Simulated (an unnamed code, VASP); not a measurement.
## Two plane-wave programs on Li6Ag

```
Li Ag
1.0
     7.92221    0.00000    0.00000
    -3.96111    6.86084    0.00000
     0.00000    0.00000    2.84969
Li Ag
6 1
Direct
  0.00000 0.32497 0.50000
  0.67503 0.67503 0.50000
  0.32497 0.00000 0.50000
  0.00000 0.67503 0.50000
  0.32497 0.32497 0.50000
  0.67503 0.00000 0.50000
  0.00000 0.00000 0.00000
```

Change from the starting cell: species swapped into the LiC6 type (P6/mmm, No. 191).

Alike in both runs: task relaxation of cell and atoms; functional PBE; k mesh 6 × 6 × 14; occupations gaussian, width 0.1 eV; no spin polarisation.

```csv
,VASP,unnamed code
version,VASP 6.6.1,unnamed code
potentials or method,"VASP PAW PBE potentials, release 64 (Li_sv, Ag)","scalar-relativistic, plane waves, PAW"
plane-wave cutoff (eV),600,420
valence electrons in the cell,29,37
```

```tsv
	VASP	unnamed code	unnamed code less VASP
gap on the k mesh at the Fermi level, each at its own relaxed structure (eV)	none	none	-
relaxed volume (Å³/atom)	21.70	21.89	+0.194
relaxed length of the cell vector where the two differ most in proportion (Å)	7.880	7.908	+0.0274
```

A gap of «none» marks a metal or a gap that the smearing closes. VASP's potentials hold 29 valence electrons a cell and the unnamed code's 37, so a difference there can come from the potentials and not from the codes.

Noted on VASP's run: the cutoff is under 1.25 times that of the potentials, so the pressure is a little rough; too few bands were computed for a metal, which touches its energy and stress.

Run times:

- unnamed code: 49 s of wall time on 1 thread of an Arm Neoverse V1, started by `dft run input.yaml --threads 1 --pin off --max-ram 2048MiB --backend cpu --events-out ev --progress --plain --runs-dir out`.

Each time is that of a single run on a host shared with other jobs, which can slow it. The unnamed code's time covers its whole relaxation, of 4 steps. The unnamed code was a development build.
